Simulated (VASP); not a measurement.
# HfS2 in VASP: single point with PBEsol

Aim: the single point of HfS2 with PBEsol.

All numbers are computed with VASP 6.6.1; they aren't measurements. Logs are shortened: lines on timing, memory, paths and dates and some standing lists are left out, and cuts for length are marked.

### Step 1. The cell of the first run

The cell holds a slab with vacuum, 9 atoms: a = 6.235 Å, b = 6.235 Å, c = 24.220 Å, α = 90.00°, β = 90.00°, γ = 120.00°.

### Step 2. Single point, PBEsol

INCAR reads:

```
PREC = Accurate
ENCUT = 400
EDIFF = 1E-6
ISMEAR = 0
SIGMA = 0.04
LREAL = F
LASPH = T
NELM = 120
ALGO = Normal
ISIF = 2
LWAVE = F
LCHARG = F
LDIPOL = T
IDIPOL = 3
DIPOL = 0.5 0.5 0.630
GGA = PS
NBANDS = 43
GGA_COMPAT = F
NELMDL = -8
```

KPOINTS reads:

```
Automatic mesh
0
Gamma
  6 6 1
```

POSCAR reads:

```
HfS2
1.0
    6.2346023719      0.0000000000      0.0000000000
   -3.1173011860      5.3993240366      0.0000000000
    0.0000000000      0.0000000000     24.2200000000
S Hf
6 3
Direct
    0.6666670000      0.6666670000      0.5703971577
    0.3343439823      0.9981342681      0.5703905422
    1.0028675122      0.3343528074      0.5703905048
    0.3348295908      0.3320702860      0.6894095997
    1.0000835706      0.6661596466      0.6894071369
    0.6689357445      1.0009329234      0.6894074336
    0.3346194379      0.6663875566      0.6305673175
    0.0012874621     -0.0002756899      0.6296931588
    0.6679408487      0.3330512652      0.6293837973
```

Potentials or basis: VASP PAW PBE potentials, release 64 (S, Hf_pv).

The run is started by

```
> cat potpaw_PBE.64/S/POTCAR potpaw_PBE.64/Hf_pv/POTCAR > POTCAR
> mpirun -np 1 vasp_std > vasp.out
```

OUTCAR:

```text
PREC = Accurate
   ENCUT = 400
   EDIFF = 1E-6
   ISMEAR = 0
   LREAL = F
   LASPH = T
   NELM = 120
   ISIF = 2
   GGA = PS
   NELMDL = -8

 ion  position               nearest neighbor table
   1  0.667  0.667  0.570-   9 2.53   8 2.53   7 2.53
   2  0.334  0.998  0.570-   9 2.53   8 2.53   7 2.53
   3  0.003  0.334  0.570-   9 2.53   8 2.53   7 2.53
   4  0.335  0.332  0.689-   7 2.53   8 2.53   9 2.53
   5  0.000  0.666  0.689-   7 2.53   8 2.53   9 2.53
   6  0.669  0.001  0.689-   7 2.53   8 2.53   9 2.53
   7  0.335  0.666  0.631-   5 2.53   4 2.53   6 2.53   2 2.53   1 2.53   3 2.53   8 3.60   9 3.60
                             8 3.60   8 3.60   9 3.60   9 3.60
   8  0.001  1.000  0.630-   1 2.53   3 2.53   2 2.53   4 2.53   6 2.53   5 2.53   9 3.60   9 3.60
                             7 3.60   9 3.60   7 3.60   7 3.60
   9  0.668  0.333  0.629-   1 2.53   2 2.53   3 2.53   6 2.53   5 2.53   4 2.53   8 3.60   8 3.60
                             8 3.60   7 3.60   7 3.60   7 3.60

  LATTYP: Found a hexagonal cell.
 ALAT       =     6.2346023719
 C/A-ratio  =     3.8847706005

  Lattice vectors:

 A1 = (   6.2346023719,   0.0000000000,   0.0000000000)
 A2 = (  -3.1173011860,   5.3993240366,   0.0000000000)
 A3 = (   0.0000000000,   0.0000000000,  24.2200000000)

Analysis of symmetry for initial positions (statically):
=====================================================================
 Subroutine PRICEL returns:
 Original cell was already a primitive cell.

 Routine SETGRP: Setting up the symmetry group for a
 hexagonal supercell.

 Subroutine GETGRP returns: Found  1 space group operations
 (whereof  1 operations were pure point group operations)
 out of a pool of 24 trial point group operations.

The static configuration has the point symmetry C_1 .

Analysis of symmetry for dynamics (positions and initial velocities):
=====================================================================
 Subroutine PRICEL returns:
 Original cell was already a primitive cell.

 Routine SETGRP: Setting up the symmetry group for a
 hexagonal supercell.

 Subroutine GETGRP returns: Found  1 space group operations
 (whereof  1 operations were pure point group operations)
 out of a pool of 24 trial point group operations.

The dynamic configuration has the point symmetry C_1 .

 Subroutine INISYM returns: Found  1 space group operations
 (whereof  1 operations are pure point group operations),
 and found     1 'primitive' translations

----------------------------------------------------------------------------------------

                                     Primitive cell

  volume of cell :     815.3091

  direct lattice vectors                    reciprocal lattice vectors
     6.234602372  0.000000000  0.000000000     0.160395153  0.092604185  0.000000000
    -3.117301186  5.399324037  0.000000000     0.000000000  0.185208369  0.000000000
     0.000000000  0.000000000 24.220000000     0.000000000  0.000000000  0.041288192

  length of vectors
     6.234602372  6.234602372 24.220000000     0.185208369  0.185208369  0.041288192

  position of ions in fractional coordinates (direct lattice)
     0.666667000  0.666667000  0.570397158
     0.334343982  0.998134268  0.570390542
     0.002867512  0.334352807  0.570390505
     0.334829591  0.332070286  0.689409600
     0.000083571  0.666159647  0.689407137
     0.668935744  0.000932923  0.689407434
     0.334619438  0.666387557  0.630567318
     0.001287462  0.999724310  0.629693159
     0.667940849  0.333051265  0.629383797

  ion indices of the primitive-cell ions
   primitive index   ion index
                 1           1
                 2           2
                 3           3
                 4           4
                 5           5
                 6           6
                 7           7
                 8           8
                 9           9

----------------------------------------------------------------------------------------

 KPOINTS: Automatic mesh

Automatic generation of k-mesh.
 Grid dimensions read from file:
 generate k-points for:    6    6    1

 Generating k-lattice:

  Cartesian coordinates                     Fractional coordinates (reciprocal lattice)
     0.026732525  0.015434031  0.000000000     0.166666667  0.000000000  0.000000000
     0.000000000  0.030868062  0.000000000     0.000000000  0.166666667  0.000000000
     0.000000000  0.000000000  0.041288192     0.000000000  0.000000000  1.000000000

  Length of vectors
     0.030868062  0.030868062  0.041288192

  Shift w.r.t. Gamma in fractional coordinates (k-lattice)
     0.000000000  0.000000000  0.000000000

 Subroutine IBZKPT returns following result:
 ===========================================

 Found     20 irreducible k-points:

 Following reciprocal coordinates:
            Coordinates               Weight
  0.000000  0.000000  0.000000      1.000000
  0.166667 -0.000000  0.000000      2.000000
  0.000000  0.166667  0.000000      2.000000
 -0.166667  0.166667  0.000000      2.000000
  0.333333  0.000000  0.000000      2.000000
  0.000000  0.333333  0.000000      2.000000
[... 12 lines left out ...]
  0.500000 -0.166667  0.000000      2.000000
  0.333333  0.333333  0.000000      2.000000
   k-points           NKPTS =     20   k-points in BZ     NKDIM =     20   number of bands    NBANDS=     43
   number of dos      NEDOS =    301   number of ions     NIONS =      9
   total plane-waves  NPLWV = 282240
   dimension x,y,z NGX =    42 NGY =   42 NGZ =  160
   dimension x,y,z NGXF=    84 NGYF=   84 NGZF=  320
   ions per type =               6   3
   NGX,Y,Z   is equivalent  to a cutoff of  11.20, 11.20, 10.98 a.u.
   NGXF,Y,Z  is equivalent  to a cutoff of  22.40, 22.40, 21.96 a.u.
 SYSTEM =  unknown system
   PREC   = accura    normal or accurate (medium, high low for compatibility)
   ISTART =      0    job   : 0-new  1-cont  2-samecut
   ICHARG =      2    charge: 1-file 2-atom 10-const
   ISPIN  =      1    spin polarized calculation?
   LNONCOLLINEAR =      F non collinear calculations
   LSORBIT =      F    spin-orbit coupling
   LASPH  =      T    aspherical Exc in radial PAW
   ENCUT  =  400.0 eV  29.40 Ry    5.42 a.u.  10.17 10.17 39.50*2*pi/ulx,y,z
   NELM   =    120;   NELMIN=  2; NELMDL= -8     # of ELM steps
   EDIFF  = 0.1E-05   stopping-criterion for ELM
   LREAL  =      F    real-space projection
   EDIFFG = 0.1E-04   stopping-criterion for IOM
   NSW    =      0    number of steps for IOM
   IBRION =     -1    ionic relax: 0-MD 1-quasi-New 2-CG
   NFREE  =      0    steps in history (QN), initial steepest desc. (CG)
   ISIF   =      2    stress and relaxation
   ISYM   =      2    0-nonsym 1-usesym 2-fastsym
   POTIM  = 0.5000    time-step for ionic-motion
   TEBEG  =    0.0;   TEEND  =   0.0 temperature during run
   PSTRESS=    0.0 pullay stress
   NELECT =      66.0000    total number of electrons
   NUPDOWN=      -1.0000    fix difference up-down
   EMIN   =  10.00;   EMAX   =-10.00  energy-range for DOS
   EFERMI =   0.00;   METHOD = LEGACY
   ISMEAR =     0;   SIGMA  =   0.04  broadening in eV -4-tet -1-fermi 0-gaus
   EFERMI_NEDOS =   21; number of points for ismear=-14 and -15
   IALGO  =     38    algorithm
   IMIX   =      4    mixing-type and parameters
     AMIX     =   0.40;   BMIX     =  1.00
     AMIX_MAG =   1.60;   BMIX_MAG =  1.00
  volume/ion in A,a.u.               =      90.59       611.33
  Fermi-wavevector in a.u.,A,eV,Ry     =   0.708188  1.338282  6.823738  0.501531
  Thomas-Fermi vector in A             =   1.794437
   LORBIT       =      0    0 simple, 1 ext, 2 COOP (PROOUT), +10 PAW based schemes
   GGA     = PS    functional components
   LHFCALC =     F    Hartree Fock is set to
   AEXX    =    0.0000 exact exchange contribution
   IVDW    =     0    specifies the selected vdW correction
   LEPSILON=     F    determine dielectric tensor
   LRPA    =     F    only Hartree local field effects (RPA)
 non-spin polarized calculation
 Gauss-broadening in eV      SIGMA  =   0.04
  energy-cutoff  :      400.00
  volume of cell :      815.31
 maximum number of plane-waves:     14850
 NGX is ok and might be reduce to    42
   NGX = 21   NGY = 21   NGZ = 79

 dipolmoment           0.000000      0.000000     -0.000005 electrons x Angstroem

 number of electron      65.9999989 magnetization

 dipolmoment           0.000000      0.000000      0.000553 electrons x Angstroem

 Free energy of the ion-electron system (eV)
  ---------------------------------------------------
  ext. energy  EPLUGINS =         0.00000000
  ---------------------------------------------------
  free energy    TOTEN  =       -72.08798172 eV

  energy without entropy =      -72.08798172  energy(sigma->0) =      -72.08798172

 E-fermi :  -3.7136     XC(G=0):  -2.7655

 val. band max:       -3.9886171762   @ k =   0.0000   0.0000   0.0000
 cond. band min:      -2.8480677204   @ k =   0.5000  -0.0000   0.0000
 fundamental gap:      1.1405494558
 Fermi energy:        -3.7136476896

 k-point     1 :       0.0000    0.0000    0.0000
  band No.  band energies     occupation
      1     -34.5798      2.00000
      2     -34.5797      2.00000
      3     -34.5756      2.00000
      4     -34.5756      2.00000
      5     -34.5498      2.00000
      6     -34.5037      2.00000
[... 35 lines left out ...]
     42      -0.3717      0.00000
     43       1.3750      0.00000

 k-point     2 :       0.1667   -0.0000    0.0000
  band No.  band energies     occupation
      1     -34.6120      2.00000
      2     -34.6025      2.00000
      3     -34.5461      2.00000
      4     -34.5390      2.00000
      5     -34.5339      2.00000
      6     -34.5054      2.00000
[... 35 lines left out ...]
     42       0.0342      0.00000
     43       1.2426      0.00000

 k-point     3 :       0.0000    0.1667    0.0000
  band No.  band energies     occupation
      1     -34.6120      2.00000
      2     -34.6025      2.00000
      3     -34.5461      2.00000
      4     -34.5390      2.00000
      5     -34.5339      2.00000
      6     -34.5054      2.00000
[... 35 lines left out ...]
     42       0.0342      0.00000
     43       1.2427      0.00000

 k-point     4 :      -0.1667    0.1667    0.0000
  band No.  band energies     occupation
      1     -34.6120      2.00000
      2     -34.6025      2.00000
      3     -34.5461      2.00000
      4     -34.5390      2.00000
      5     -34.5339      2.00000
      6     -34.5054      2.00000
[... 679 lines left out ...]
     42       0.2532      0.00000
     43       1.1266      0.00000

 k-point    19 :       0.5000   -0.1667    0.0000
  band No.  band energies     occupation
      1     -34.6284      2.00000
      2     -34.5903      2.00000
      3     -34.5399      2.00000
      4     -34.5274      2.00000
      5     -34.5161      2.00000
      6     -34.5078      2.00000
[... 35 lines left out ...]
     42       0.2532      0.00000
     43       1.1266      0.00000

 k-point    20 :       0.3333    0.3333    0.0000
  band No.  band energies     occupation
      1     -34.5935      2.00000
      2     -34.5907      2.00000
      3     -34.5902      2.00000
      4     -34.5199      2.00000
      5     -34.5188      2.00000
      6     -34.5127      2.00000
[... 35 lines left out ...]
     42      -0.0083      0.00000
     43       1.7965      0.00000

------------------------ aborting loop because EDIFF is reached ----------------------------------------

 vacuum level on the upper side and lower side of the slab       (xc-potential included)        -0.006        -0.010

  FORCE on cell =-STRESS in cart. coord.  units (eV):
  Direction    XX          YY          ZZ          XY          YZ          ZX
  --------------------------------------------------------------------------------------
  -------------------------------------------------------------------------------------
  Total       -0.5620161     -0.5602230     -0.1545058     -0.0001439     -0.0005526      0.0024406
  in kB       -1.1044271     -1.1009034     -0.3036218     -0.0002827     -0.0010859      0.0047960
  external PRESSURE =      -0.8363175 kB  Pullay stress =       0.0000000 kB

 VOLUME and BASIS-vectors are now :
 -----------------------------------------------------------------------------
  energy-cutoff  :      400.00
  volume of cell :      815.31
      direct lattice vectors                 reciprocal lattice vectors
     6.234602372  0.000000000  0.000000000     0.160395153  0.092604185  0.000000000
    -3.117301186  5.399324037  0.000000000     0.000000000  0.185208369  0.000000000
     0.000000000  0.000000000 24.220000000     0.000000000  0.000000000  0.041288192

 POSITION                                       TOTAL-FORCE (eV/Angst)
 -----------------------------------------------------------------------------------
      2.07820      3.59955     13.81502         0.028193     -0.001476      0.003925
     -1.02698      5.38925     13.81486        -0.013266      0.025744      0.005257
     -1.02440      1.80528     13.81486        -0.015574     -0.024096      0.005424
      1.05237      1.79296     16.69750         0.001358      0.003596     -0.013107
     -2.07610      3.59681     16.69744         0.002845     -0.002312     -0.012809
      4.16764      0.00504     16.69745        -0.003118     -0.001508     -0.012826
      0.00889      3.59804     15.27234        -0.000598     -0.000050     -0.001692
     -3.10841      5.39784     15.25117        -0.000255      0.000160      0.005465
      3.12612      1.79825     15.24368         0.000416     -0.000058      0.020365
 -----------------------------------------------------------------------------------
    total drift:                                0.000118     -0.000025      0.000735

  FREE ENERGIE OF THE ION-ELECTRON SYSTEM (eV)
  ---------------------------------------------------
  free  energy   TOTEN  =       -72.0879817161 eV

  energy  without entropy=      -72.0879817161  energy(sigma->0) =      -72.08798172

 vacuum level on the upper side and lower side of the slab         2.252         2.251
```

Run time: 20 min. Hardware: 1 thread of Intel Xeon 8259CL, shared host; peak memory 0.8 GiB.

Results:

- Free energy: -72.0880 eV
- Largest force: 0.029 eV/Å
- Band gap on the k mesh: 1.14 eV

Forces in eV/Å, atoms in the order of the input:
```
S    0.028 -0.001  0.004
S   -0.013  0.026  0.005
S   -0.016 -0.024  0.005
S    0.001  0.004 -0.013
S    0.003 -0.002 -0.013
S   -0.003 -0.002 -0.013
Hf  -0.001  0.000 -0.002
Hf   0.000  0.000  0.005
Hf   0.000  0.000  0.020
```

Caveat: the PAW data sets were made with another functional, which shifts forces and pressure a little; spin-orbit coupling is left out, which moves the levels of the heavy elements.
